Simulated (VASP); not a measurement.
Wanted: the native input for a VASP 6.6.1 run.

```
Task                   : single point
Functional             : PBE
Potentials or basis    : VASP PAW PBE potentials, release 64 (I, Ge_d, Ag)
Cutoff                 : 410 eV
k mesh                 : 3 × 3 × 3
Occupations            : fermi-dirac, width 0.1 eV
Spin                   : no spin polarisation
Dipole correction      : no
Further INCAR settings : ALGO = Normal; EDIFF = 1e-06; NBANDS = 36
```

The structure of AgGeI4 lies in POSCAR:

```
AgGeI4
1.0
    0.0000000000      6.1655800000      0.0000000000
    6.1655800000      0.0000000000      0.0000000000
    3.0827900000      3.0827900000     -5.7888540000
I Ge Ag
4 1 1
Direct
    0.6409448487      0.6223380023      0.2489940151
    0.3650727414      0.8844636178      0.7586166450
    0.1149296043      0.1192596106      0.2527477805
    0.8688946103      0.3628444090      0.7478685764
    0.7492937087      0.2494487631      0.5081263062
    0.5017506381      0.5035728511     -0.0035155490
```

These files were run (other wordings do the same):

INCAR

```
SYSTEM = AgGeI4
  PREC = Accurate
  ENCUT = 410
  EDIFF = 1E-6
  ISMEAR = -1
  SIGMA = 0.1
  LREAL = .FALSE.
  LASPH = .TRUE.
  NELM = 120
  ALGO = Normal
  ISIF = 2
  LWAVE = .FALSE.
  LCHARG = .TRUE.
  GGA = PE
  LELF = .TRUE.
  LVHAR = .TRUE.
  NBANDS = 36
  GGA_COMPAT = .FALSE.
```

KPOINTS

```
Automatic mesh
0
G
  3 3 3
  0 0 0
```

Potentials or basis: VASP PAW PBE potentials, release 64 (I, Ge_d, Ag).

Command:

```bash
$ cat potpaw_PBE.64/I/POTCAR potpaw_PBE.64/Ge_d/POTCAR potpaw_PBE.64/Ag/POTCAR > POTCAR
$ mpirun -np 1 vasp_std > vasp.out
```

It gave:

| Quantity | Value |
| --- | --- |
| Pressure | 6.2 GPa |
| Largest force | 1.907 eV/Å |
| Band gap on the k mesh | zero (an odd number of electrons rules out a gap without spin polarisation) |

Caveat: the k points lie up to 0.38 Å⁻¹ apart, too coarse for converged energies and pressures of a metal; spin-orbit coupling is left out, which moves the levels of the heavy elements; an odd number of electrons without spin polarisation forces a metal; a magnetic or distorted state may lie lower.

Run time: 96 s on 1 thread of Intel(R) Xeon(R) Processor (Emerald Rapids), with other jobs on the host, peak memory 0.31 GiB.
